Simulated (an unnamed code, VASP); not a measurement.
## In3Sb2As in VASP and in the unnamed code

The input INCAR:

```
  ALGO = Normal
  EDIFF = 1E-7
  EDIFFG = -0.08
  ENCUT = 600
  GGA = PE
  IBRION = 2
  ISIF = 3
  ISMEAR = 0
  LASPH = True
  LCHARG = False
  LREAL = False
  LWAVE = False
  NELM = 80
  NSW = 36
  PREC = Accurate
  SIGMA = 0.2
```

The input KPOINTS:

```
k-points
0
Gamma
  4 4 3
```

The input POSCAR:

```
In3Sb2As
1.0
    5.5030740500      0.0000000000      0.0000000000
   -2.7515370200      4.7658019200      0.0000000000
    0.0000000000      0.0000000000      6.6185322200
In Sb As
3 2 1
Direct
    0.3333333300      0.6666666700      0.5000000000
    0.6666666700      0.3333333300      0.5000000000
    0.0000000000      0.0000000000      0.0000000000
    0.3333333300      0.6666666700      0.0000000000
    0.6666666700      0.3333333300      0.0000000000
    0.0000000000      0.0000000000      0.5000000000
```

Input for the unnamed code:

```yaml
crystal:
  lattice:
    - [5.50307405, 0.0, 0.0]
    - [-2.75153702, 4.76580192, 0.0]
    - [0.0, 0.0, 6.61853222]
  atoms:
    - { symbol: In, position: [0.33333333, 0.66666667, 0.5] }
    - { symbol: In, position: [0.66666667, 0.33333333, 0.5] }
    - { symbol: In, position: [0.0, 0.0, 0.0] }
    - { symbol: Sb, position: [0.33333333, 0.66666667, 0.0] }
    - { symbol: Sb, position: [0.66666667, 0.33333333, 0.0] }
    - { symbol: As, position: [0.0, 0.0, 0.5] }
basis:
  ecutwfc: 420
kpoints:
  mp_grid: { grid: [4, 4, 3] }
hamiltonian:
  xc: pbe
scf:
  occupations: { method: gaussian, width: 0.2 }
  lower_state_search: "off"
output:
  forces: true
  stress: true
  eigenvalues: true
relax:
  adjacent_minimum: "off"
  f_tol: 0.08
  max_steps: 16
  cell: { stress_tol: 0.8 }
```

Alike in both runs: task relaxation of cell and atoms; functional PBE; k mesh 4 × 4 × 3; occupations gaussian, width 0.2 eV; no spin polarisation.

|  | VASP | unnamed code |
| --- | --- | --- |
| version | VASP 6.6.1 | unnamed code |
| potentials or method | VASP PAW PBE potentials, release 64 (In_d, Sb, As) | scalar-relativistic, plane waves, PAW |
| plane-wave cutoff (eV) | 600 | 420 |
| valence electrons in the cell | 54 | 84 |

```tsv
	VASP	unnamed code	unnamed code less VASP
gap on the k mesh at the Fermi level, each at its own relaxed structure (eV)	none	none	-
relaxed volume (Å³/atom)	26.52	26.50	-0.020
relaxed length of the cell vector where the two differ most in proportion (Å)	6.038	6.065	+0.0269
```

A gap of «none» marks a metal or a gap that the smearing closes. VASP's potentials hold 54 valence electrons a cell and the unnamed code's 84, so a difference there can come from the potentials and not from the codes.

Spin-orbit coupling is off throughout.

Cost of the runs:

|  | VASP | unnamed code |
| --- | --- | --- |
| wall time | not given | 26 s |
| run on | 1 core | 1 thread |
| processor | Intel Xeon Platinum 8488C (Sapphire Rapids) | Arm Neoverse V1 |
| launch command | `mpirun -np 1 vasp_std > vasp.out` | `dft run input.yaml --threads 1 --pin off --max-ram 2560MiB --backend cpu --events-out ev --progress --plain --runs-dir out` |

Each time is that of a single run on a host shared with other jobs, which can slow it. The unnamed code's time covers its whole relaxation, of 5 steps. The unnamed code was a development build.
